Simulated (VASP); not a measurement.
# BN (P6_3/mmc) in VASP: single point with PBE

Aim: the single point of BN with PBE.

Everything below comes from runs of VASP 6.6.1. Logs are shortened: lines on timing, memory, paths and dates and some standing lists are left out, and cuts for length are marked.

## (1) The cell of the first run

It takes space group P6_3/mmc (No. 194, hexagonal). Conventional cell: a = 2.512 Å, b = 2.512 Å, c = 8.376 Å, α = 90.00°, β = 90.00°, γ = 120.00°. B (site symmetry -6m2) has 3 N at 1.45 Å within 1.9 Å. Within 1.9 Å of N (site symmetry -6m2) lie 3 B at 1.45 Å.

## (2) Single point, PBE

The input, INCAR:

```
PREC = Accurate
ENCUT = 600
EDIFF = 1E-6
ISMEAR = 0
SIGMA = 0.02
LREAL = False
LASPH = True
NELM = 120
ALGO = Normal
ISIF = 2
LWAVE = False
LCHARG = True
GGA = PE
LELF = True
LVHAR = True
NBANDS = 16
GGA_COMPAT = False
```

The input, KPOINTS:

```
regular mesh
0
Gamma
  12 12 4
```

The input, POSCAR:

```
BN
1.0
    2.5115137758      0.0000000000      0.0000000000
   -1.2557568879      2.1750347318      0.0000000000
    0.0000000000      0.0000000000      8.3763865010
B N
2 2
Direct
    0.3333333333      0.6666666667      0.2500000000
    0.6666666667      0.3333333333      0.7500000000
    0.3333333333      0.6666666667      0.7500000000
    0.6666666667      0.3333333333      0.2500000000
```

Potentials or basis: VASP PAW PBE potentials, release 64 (B, N).

The run is started by

```sh
> cat potpaw_PBE.64/B/POTCAR potpaw_PBE.64/N/POTCAR > POTCAR
> mpirun -np 1 vasp_std > vasp.out
```

OUTCAR:

```text
PREC = Accurate
   ENCUT = 600
   EDIFF = 1E-6
   ISMEAR = 0
   LREAL = False
   LASPH = True
   NELM = 120
   ISIF = 2
   GGA = PE

 ion  position               nearest neighbor table
   1  0.333  0.667  0.250-   4 1.45   4 1.45   4 1.45
   2  0.667  0.333  0.750-   3 1.45   3 1.45   3 1.45
   3  0.333  0.667  0.750-   2 1.45   2 1.45   2 1.45
   4  0.667  0.333  0.250-   1 1.45   1 1.45   1 1.45

  LATTYP: Found a hexagonal cell.
 ALAT       =     2.5115137758
 C/A-ratio  =     3.3351943285

  Lattice vectors:

 A1 = (   2.5115137758,   0.0000000000,   0.0000000000)
 A2 = (  -1.2557568879,   2.1750347318,   0.0000000000)
 A3 = (   0.0000000000,   0.0000000000,   8.3763865010)

Analysis of symmetry for initial positions (statically):
=====================================================================
 Subroutine PRICEL returns:
 Original cell was already a primitive cell.

 Routine SETGRP: Setting up the symmetry group for a
 hexagonal supercell.

 Subroutine GETGRP returns: Found 24 space group operations
 (whereof 12 operations were pure point group operations)
 out of a pool of 24 trial point group operations.

The static configuration has the point symmetry D_3d.
 The point group associated with its full space group is D_6h.

Analysis of symmetry for dynamics (positions and initial velocities):
=====================================================================
 Subroutine PRICEL returns:
 Original cell was already a primitive cell.

 Routine SETGRP: Setting up the symmetry group for a
 hexagonal supercell.

 Subroutine GETGRP returns: Found 24 space group operations
 (whereof 12 operations were pure point group operations)
 out of a pool of 24 trial point group operations.

The dynamic configuration has the point symmetry D_3d.
 The point group associated with its full space group is D_6h.

 Subroutine INISYM returns: Found 24 space group operations
 (whereof 12 operations are pure point group operations),
 and found     1 'primitive' translations

----------------------------------------------------------------------------------------

                                     Primitive cell

  volume of cell :      45.7571

  direct lattice vectors                    reciprocal lattice vectors
     2.511513776  0.000000000  0.000000000     0.398166241  0.229881387  0.000000000
    -1.255756888  2.175034732  0.000000000     0.000000000  0.459762773  0.000000000
     0.000000000  0.000000000  8.376386501     0.000000000  0.000000000  0.119383221

  length of vectors
     2.511513776  2.511513776  8.376386501     0.459762773  0.459762773  0.119383221

  position of ions in fractional coordinates (direct lattice)
     0.333333333  0.666666667  0.250000000
     0.666666667  0.333333333  0.750000000
     0.333333333  0.666666667  0.750000000
     0.666666667  0.333333333  0.250000000

  ion indices of the primitive-cell ions
   primitive index   ion index
                 1           1
                 2           2
                 3           3
                 4           4

----------------------------------------------------------------------------------------

 KPOINTS: regular mesh

Automatic generation of k-mesh.
 Grid dimensions read from file:
 generate k-points for:   12   12    4

 Generating k-lattice:

  Cartesian coordinates                     Fractional coordinates (reciprocal lattice)
     0.033180520  0.019156782  0.000000000     0.083333333  0.000000000  0.000000000
     0.000000000  0.038313564  0.000000000     0.000000000  0.083333333  0.000000000
     0.000000000  0.000000000  0.029845805     0.000000000  0.000000000  0.250000000

  Length of vectors
     0.038313564  0.038313564  0.029845805

  Shift w.r.t. Gamma in fractional coordinates (k-lattice)
     0.000000000  0.000000000  0.000000000

 Subroutine IBZKPT returns following result:
 ===========================================

 Found     57 irreducible k-points:

 Following reciprocal coordinates:
            Coordinates               Weight
  0.000000  0.000000  0.000000      1.000000
  0.083333 -0.000000  0.000000      6.000000
  0.166667  0.000000  0.000000      6.000000
  0.250000 -0.000000  0.000000      6.000000
  0.333333 -0.000000  0.000000      6.000000
  0.416667 -0.000000  0.000000      6.000000
[... 16 lines left out ...]
  0.250000 -0.000000  0.250000     12.000000
  0.333333 -0.000000  0.250000     12.000000
 [... further k-points ...]
   k-points           NKPTS =     57   k-points in BZ     NKDIM =     57   number of bands    NBANDS=     16
   number of dos      NEDOS =    301   number of ions     NIONS =      4
   total plane-waves  NPLWV =  28000
   dimension x,y,z NGX =    20 NGY =   20 NGZ =   70
   dimension x,y,z NGXF=    40 NGYF=   40 NGZF=  140
   ions per type =               2   2
   NGX,Y,Z   is equivalent  to a cutoff of  13.24, 13.24, 13.89 a.u.
   NGXF,Y,Z  is equivalent  to a cutoff of  26.48, 26.48, 27.79 a.u.
 SYSTEM =  unknown system
   PREC   = accura    normal or accurate (medium, high low for compatibility)
   ISTART =      0    job   : 0-new  1-cont  2-samecut
   ICHARG =      2    charge: 1-file 2-atom 10-const
   ISPIN  =      1    spin polarized calculation?
   LNONCOLLINEAR =      F non collinear calculations
   LSORBIT =      F    spin-orbit coupling
   LASPH  =      T    aspherical Exc in radial PAW
   ENCUT  =  600.0 eV  44.10 Ry    6.64 a.u.   5.02  5.02 16.73*2*pi/ulx,y,z
   NELM   =    120;   NELMIN=  2; NELMDL= -5     # of ELM steps
   EDIFF  = 0.1E-05   stopping-criterion for ELM
   LREAL  =      F    real-space projection
   EDIFFG = 0.1E-04   stopping-criterion for IOM
   NSW    =      0    number of steps for IOM
   IBRION =     -1    ionic relax: 0-MD 1-quasi-New 2-CG
   NFREE  =      0    steps in history (QN), initial steepest desc. (CG)
   ISIF   =      2    stress and relaxation
   ISYM   =      2    0-nonsym 1-usesym 2-fastsym
   POTIM  = 0.5000    time-step for ionic-motion
   TEBEG  =    0.0;   TEEND  =   0.0 temperature during run
   PSTRESS=    0.0 pullay stress
   NELECT =      16.0000    total number of electrons
   NUPDOWN=      -1.0000    fix difference up-down
   EMIN   =  10.00;   EMAX   =-10.00  energy-range for DOS
   EFERMI =   0.00;   METHOD = LEGACY
   ISMEAR =     0;   SIGMA  =   0.02  broadening in eV -4-tet -1-fermi 0-gaus
   EFERMI_NEDOS =   21; number of points for ismear=-14 and -15
   IALGO  =     38    algorithm
   IMIX   =      4    mixing-type and parameters
     AMIX     =   0.40;   BMIX     =  1.00
     AMIX_MAG =   1.60;   BMIX_MAG =  1.00
  volume/ion in A,a.u.               =      11.44        77.20
  Fermi-wavevector in a.u.,A,eV,Ry     =   1.153352  2.179520 18.098764  1.330222
  Thomas-Fermi vector in A             =   2.289997
   LORBIT       =      0    0 simple, 1 ext, 2 COOP (PROOUT), +10 PAW based schemes
   GGA     = PE    functional components
   LHFCALC =     F    Hartree Fock is set to
   AEXX    =    0.0000 exact exchange contribution
   IVDW    =     0    specifies the selected vdW correction
   LEPSILON=     F    determine dielectric tensor
   LRPA    =     F    only Hartree local field effects (RPA)
 non-spin polarized calculation
 Gauss-broadening in eV      SIGMA  =   0.02
  energy-cutoff  :      600.00
  volume of cell :       45.76
 maximum number of plane-waves:      1560
 NGX is ok and might be reduce to    20

 number of electron      15.9999999 magnetization

 Free energy of the ion-electron system (eV)
  ---------------------------------------------------
  ext. energy  EPLUGINS =         0.00000000
  ---------------------------------------------------
  free energy    TOTEN  =       -35.21376179 eV

  energy without entropy =      -35.21376179  energy(sigma->0) =      -35.21376179

 E-fermi :   0.7680     XC(G=0):  -8.5576

 val. band max:        0.5798453184   @ k =   0.3333   0.3333   0.5000
 cond. band min:       4.9689356224   @ k =   0.0000   0.0000   0.0000
 fundamental gap:      4.3890903040
 Fermi energy:         0.7680376857

 k-point     1 :       0.0000    0.0000    0.0000
  band No.  band energies     occupation
      1     -17.0553      2.00000
      2     -17.0161      2.00000
      3      -4.9072      2.00000
      4      -4.3195      2.00000
      5      -0.7694      2.00000
      6      -0.7694      2.00000
[... 8 lines left out ...]
     15      12.1062      0.00000
     16      12.9264      0.00000

 k-point     2 :       0.0833   -0.0000    0.0000
  band No.  band energies     occupation
      1     -16.9222      2.00000
      2     -16.8838      2.00000
      3      -4.7258      2.00000
      4      -4.1450      2.00000
      5      -1.3271      2.00000
      6      -1.3245      2.00000
[... 8 lines left out ...]
     15      12.6786      0.00000
     16      12.6932      0.00000

 k-point     3 :       0.1667    0.0000    0.0000
  band No.  band energies     occupation
      1     -16.5302      2.00000
      2     -16.4942      2.00000
      3      -4.1892      2.00000
      4      -3.6307      2.00000
      5      -2.7334      2.00000
      6      -2.7274      2.00000
[... 8 lines left out ...]
     15      13.3509      0.00000
     16      14.2723      0.00000

 k-point     4 :       0.2500   -0.0000    0.0000
  band No.  band energies     occupation
      1     -15.9067      2.00000
      2     -15.8746      2.00000
      3      -4.5098      2.00000
      4      -4.5051      2.00000
      5      -3.3256      2.00000
      6      -2.8086      2.00000
[... 8 lines left out ...]
     15      13.6991      0.00000
     16      16.5253      0.00000
[... 324 lines left out ...]
 k-point    22 :       0.1667    0.0000    0.2500
  band No.  band energies     occupation
      1     -16.5250      2.00000
      2     -16.4995      2.00000
      3      -4.1145      2.00000
      4      -3.7209      2.00000
      5      -2.7314      2.00000
      6      -2.7275      2.00000
[... 8 lines left out ...]
     15      14.1065      0.00000
     16      14.2746      0.00000

 k-point    23 :       0.2500   -0.0000    0.2500
  band No.  band energies     occupation
      1     -15.9020      2.00000
      2     -15.8793      2.00000
      3      -4.5096      2.00000
      4      -4.5063      2.00000
      5      -3.2548      2.00000
      6      -2.8899      2.00000
[... 8 lines left out ...]
     15      14.7672      0.00000
     16      16.5258      0.00000

 k-point    24 :       0.3333   -0.0000    0.2500
  band No.  band energies     occupation
      1     -15.1165      2.00000
      2     -15.0981      2.00000
      3      -6.2780      2.00000
      4      -6.2737      2.00000
      5      -2.9937      2.00000
      6      -2.9901      2.00000
[... 8 lines left out ...]
     15      15.7826      0.00000
     16      18.0237      0.00000

 [... further k-points ...]

------------------------ aborting loop because EDIFF is reached ----------------------------------------

  FORCE on cell =-STRESS in cart. coord.  units (eV):
  Direction    XX          YY          ZZ          XY          YZ          ZX
  --------------------------------------------------------------------------------------
  -------------------------------------------------------------------------------------
  Total        0.0535795      0.0535795     -0.0482960      0.0000000     -0.0000000      0.0000000
  in kB        1.8760760      1.8760760     -1.6910762      0.0000000     -0.0000000      0.0000000
  external PRESSURE =       0.6870253 kB  Pullay stress =       0.0000000 kB

 VOLUME and BASIS-vectors are now :
 -----------------------------------------------------------------------------
  energy-cutoff  :      600.00
  volume of cell :       45.76
      direct lattice vectors                 reciprocal lattice vectors
     2.511513776  0.000000000  0.000000000     0.398166241  0.229881387  0.000000000
    -1.255756888  2.175034732  0.000000000     0.000000000  0.459762773  0.000000000
     0.000000000  0.000000000  8.376386501     0.000000000  0.000000000  0.119383221

 POSITION                                       TOTAL-FORCE (eV/Angst)
 -----------------------------------------------------------------------------------
     -0.00000      1.45002      2.09410         0.000000     -0.000000      0.000000
      1.25576      0.72501      6.28229        -0.000000     -0.000000      0.000000
     -0.00000      1.45002      6.28229        -0.000000     -0.000000      0.000000
      1.25576      0.72501      2.09410        -0.000000      0.000000      0.000000
 -----------------------------------------------------------------------------------
    total drift:                               -0.000000      0.000000      0.000000

  FREE ENERGIE OF THE ION-ELECTRON SYSTEM (eV)
  ---------------------------------------------------
  free  energy   TOTEN  =       -35.2137617910 eV

  energy  without entropy=      -35.2137617910  energy(sigma->0) =      -35.21376179
```

It took 69 s on 1 thread of Intel Xeon (Emerald Rapids), shared host; peak memory 0.18 GiB.

Results:

* Free energy: -35.2138 eV
* Pressure: 0.1 GPa
* Band gap on the k mesh: 4.39 eV (least direct gap 4.66 eV)

Levels at points of the mesh, in eV from the valence-band top:
| k point | band 5 | band 6 | band 7 | band 8 | band 9 | band 10 | band 11 | band 12 |
| --- | --- | --- | --- | --- | --- | --- | --- | --- |
| (0.00, 0.00, 0.00) | -1.35 | -1.35 | -1.35 | -1.35 | 4.39 | 7.73 | 10.04 | 11.51 |
| (0.50, 0.00, 0.00) | -4.12 | -4.12 | -1.01 | -0.78 | 4.58 | 5.01 | 9.44 | 9.87 |
| (0.00, 0.00, 0.50) | -1.35 | -1.35 | -1.35 | -1.35 | 5.66 | 5.66 | 11.52 | 11.52 |
| (0.50, 0.00, 0.50) | -4.12 | -4.12 | -0.90 | -0.90 | 4.77 | 4.77 | 9.70 | 9.70 |

Caveat: this functional lacks dispersion, which binds layers or chains, so the pressure and a relaxed spacing across them are unreliable. As with any semilocal functional, this PBE gap is likely too small.
